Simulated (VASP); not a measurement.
Wanted: the native input for a VASP 6.6.1 run.

```
Task                   : single point
Functional             : PBE
Potentials or basis    : VASP PAW PBE potentials, release 64 (Sb, Se)
Cutoff                 : 500 eV
k mesh                 : 5 × 5 × 1
Occupations            : gaussian, width 0.2 eV
Spin                   : no spin polarisation
Dipole correction      : no
Further INCAR settings : ALGO = Normal; EDIFF = 1e-06; NBANDS = 26
```

The structure of SbSe5 lies in POSCAR:

```
SbSe5
1.0
    3.6812595467      0.0000000029      0.0000000000
   -1.8406297759      3.1880642840      0.0000000000
    0.0000000000      0.0000000000     15.0386997324
Sb Se
1 5
Direct
    0.6666666667      0.3333333333      0.0000000000
    0.0000000000      0.0000000000      0.8775540858
    0.6666666667      0.3333333333      0.6155205489
    0.0000000000      0.0000000000      0.5000000000
    0.6666666667      0.3333333333      0.3844794511
    0.0000000000      0.0000000000      0.1224459142
```

The cell was built from a structure type or drawn by symmetry, and may not be a known phase.

One way to write it, as run:

INCAR

```
  PREC = Accurate
  ENCUT = 500
  EDIFF = 1E-6
  ISMEAR = 0
  SIGMA = 0.2
  LREAL = False
  LASPH = True
  NELM = 120
  ALGO = Normal
  ISIF = 2
  LWAVE = False
  LCHARG = False
  GGA = PE
  NBANDS = 26
  GGA_COMPAT = False
```

KPOINTS

```
regular mesh
0
Gamma
  5 5 1
```

Potentials or basis: VASP PAW PBE potentials, release 64 (Sb, Se).

Launch:

```console
$ cat potpaw_PBE.64/Sb/POTCAR potpaw_PBE.64/Se/POTCAR > POTCAR
$ mpirun -np 1 vasp_std > vasp.out
```

Results of the run:

* Pressure: 0.2 GPa
* Largest force: 0.041 eV/Å
* Band gap on the k mesh: zero (an odd number of electrons rules out a gap without spin polarisation)

Caveat: the k points lie up to 0.42 Å⁻¹ apart, too coarse for converged energies and pressures of a metal; spin-orbit coupling is left out, which moves the levels of the heavy elements; this functional lacks dispersion, which binds the layers, so the pressure and a relaxed spacing across them are unreliable.

Run time: 15 s on 1 thread of AMD EPYC 9R45 96-Core Processor (Zen 5) (shared host), peak memory 0.24 GiB.
